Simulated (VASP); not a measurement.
Wanted: the native input for a VASP 6.6.1 run.

```yaml
Task: single point
Functional: LDA
Potentials_or_basis: VASP PAW LDA potentials, release 64 (P)
Cutoff: 500 eV
k_mesh: 15 × 15 × 15
Occupations: fermi-dirac, width 0.1 eV
Spin: no spin polarisation
Dipole_correction: no
Further_INCAR_settings: ALGO = Normal; EDIFF = 1e-06; NBANDS = 8
```

The structure of P lies in POSCAR:

```
P
1.0
    2.4391376581      0.0000000000      0.0000000000
    0.0000000000      2.4391376581      0.0000000000
    0.0000000000      0.0000000000      2.4391376581
P
1
Direct
    0.0000000000      0.0000000000      0.0000000000
```

This isn't the form of P at room conditions, which is orthorhombic.

One way to write it, as run:

INCAR

```
SYSTEM = P
ALGO = Normal
EDIFF = 1E-6
ENCUT = 500
GGA = CA
GGA_COMPAT = .False.
ISIF = 2
ISMEAR = -1
LASPH = .True.
LCHARG = .True.
LELF = .True.
LREAL = .False.
LVHAR = .True.
LWAVE = .False.
NBANDS = 8
NELM = 120
PREC = Accurate
SIGMA = 0.1
```

KPOINTS

```
k-points
0
Gamma
  15 15 15
  0 0 0
```

Potentials or basis: VASP PAW LDA potentials, release 64 (P).

The run is started by

```console
$ cat potpaw_LDA.64/P/POTCAR > POTCAR
$ mpirun -np 1 vasp_std > vasp.out
```

It gave:

The pressure is -4.0 GPa. The band gap on the k mesh is zero (an odd number of electrons rules out a gap without spin polarisation).

Caveat: the cell stands under tension; an odd number of electrons without spin polarisation forces a metal; a magnetic or distorted state may lie lower.

Wall time 12 s on 1 thread of Intel Xeon 8259CL, on a shared host, peak memory 0.11 GiB.
